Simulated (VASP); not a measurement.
A run of VASP 6.6.1 is set up as follows.

File INCAR:

```
ALGO = Normal ; EDIFF = 1E-6
ENCUT = 400 ; GGA = CA
GGA_COMPAT = False ; ISIF = 2
ISMEAR = -1 ; LASPH = True
LCHARG = False ; LREAL = False
LWAVE = False ; NBANDS = 20
NELM = 120 ; NELMDL = -8
PREC = Accurate ; SIGMA = 0.15
```

File KPOINTS:

```
k-points
0
Gamma
  6 6 3
```

POSCAR

```
MoS2
1.0
    3.2274600000      0.0000000000      0.0000000000
   -1.6137300000      2.7950700000      0.0000000000
    0.0000000000      0.0000000000      7.3124700000
Mo S
1 2
Direct
    0.0000000000      0.0000000000      0.4316236511
    0.3333333333      0.6666666667      0.2204043012
    0.6666666667      0.3333333333      0.6428430010
```

Potentials or basis: VASP PAW LDA potentials, release 64 (Mo_sv, S).

Run with:

```console
$ cat potpaw_LDA.64/Mo_sv/POTCAR potpaw_LDA.64/S/POTCAR > POTCAR
$ mpirun -np 1 vasp_std > vasp.out
```

Problem. Predict the band gap on the k mesh.

Solution. Zero (bands 13 and 14 overlap by 0.91 eV).

Problem. What does it give for the largest force?

Solution. 0.173 eV/Å.

Forces on the atoms (eV/Å):
```
Mo   0.000  0.000  0.000
S    0.000  0.000  0.173
S    0.000  0.000 -0.173
```

Caveat: the k points lie up to 0.37 Å⁻¹ apart, too coarse for converged energies and pressures of a metal.

Cost: the LDA single point behind this (3 atoms in its input) needed 15 s of wall time on one MPI rank of Intel Xeon 8481C. The host was shared with other jobs.
